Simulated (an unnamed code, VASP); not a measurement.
# One calculation of In2SnTe2, two programs

The input INCAR:

```
PREC = Accurate
ENCUT = 600
EDIFF = 1E-6
ISMEAR = 0
SIGMA = 0.1
LREAL = F
LASPH = T
NELM = 100
ALGO = Fast
ISIF = 3
LWAVE = F
LCHARG = F
GGA = PE
IBRION = 2
NSW = 100
EDIFFG = -0.01
```

File KPOINTS:

```
regular mesh
0
Gamma
  10 10 4
```

The input POSCAR:

```
In2SnTe2
1.0
    4.3041333350      0.0000000000      0.0000000000
    0.0000000000      4.3041333350      0.0000000000
    0.0000000000      0.0000000000      9.2452995406
In Sn Te
2 1 2
Direct
    0.0000000000      0.0000000000      0.6659016064
    0.0000000000      0.0000000000      0.3340983936
    0.5000000000      0.5000000000      0.5000000000
    0.0000000000      0.0000000000      0.0000000000
    0.5000000000      0.5000000000      0.0000000000
```

Input for the unnamed code:

```yaml
crystal:
  lattice:
    - [4.304133335, 0.0, 0.0]
    - [0.0, 4.304133335, 0.0]
    - [0.0, 0.0, 9.2452995406]
  atoms:
    - { symbol: In, position: [0.0, 0.0, 0.6659016064] }
    - { symbol: In, position: [0.0, 0.0, 0.3340983936] }
    - { symbol: Sn, position: [0.5, 0.5, 0.5] }
    - { symbol: Te, position: [0.0, 0.0, 0.0] }
    - { symbol: Te, position: [0.5, 0.5, 0.0] }
basis:
  ecutwfc: 420
kpoints:
  mp_grid: { grid: [10, 10, 4] }
hamiltonian:
  xc: pbe
scf:
  occupations: { method: gaussian, width: 0.1 }
output:
  forces: true
  stress: true
  eigenvalues: true
relax:
  adjacent_minimum: "off"
  f_tol: 0.01
  max_steps: 80
  cell: { stress_tol: 0.05 }
```

Alike in both runs: task relaxation of cell and atoms; functional PBE; k mesh 10 × 10 × 4; occupations gaussian, width 0.1 eV; no spin polarisation.

|  | VASP | unnamed code |
| --- | --- | --- |
| version | VASP 6.6.1 | unnamed code |
| potentials or method | VASP PAW PBE potentials, release 64 (In_d, Sn_d, Te) | scalar-relativistic, plane waves, PAW |
| plane-wave cutoff (eV) | 600 | 420 |
| valence electrons in the cell | 52 | 72 |

|  | VASP | unnamed code | unnamed code less VASP |
| --- | --- | --- | --- |
| gap on the k mesh at the Fermi level, each at its own relaxed structure (eV) | none | none | - |
| relaxed volume (Å³/atom) | 33.98 | 34.00 | +0.024 |
| relaxed length of the cell vector where the two differ most in proportion (Å) | 9.186 | 9.197 | +0.0101 |

A gap of «none» marks a metal or a gap that the smearing closes. VASP's potentials hold 52 valence electrons a cell and the unnamed code's 72, so a difference there can come from the potentials and not from the codes.

Spin-orbit coupling is off throughout.

Time and hardware:

|  | unnamed code | VASP |
| --- | --- | --- |
| wall time | 64 s | not given |
| run on | 1 thread | 1 core |
| processor | Intel Xeon 6975P-C (Granite Rapids) | AMD EPYC 9R45 (Zen 5) |
| launch command | `dft run input.yaml --threads 1 --pin off --max-ram 2560MiB --backend cpu --events-out ev --progress --plain --runs-dir out` | `mpirun -np 1 vasp_std > vasp.out` |

Each run was timed once on a host shared with other jobs, which can slow it. The unnamed code's time covers its whole relaxation, of 4 steps. The unnamed code was a development build.
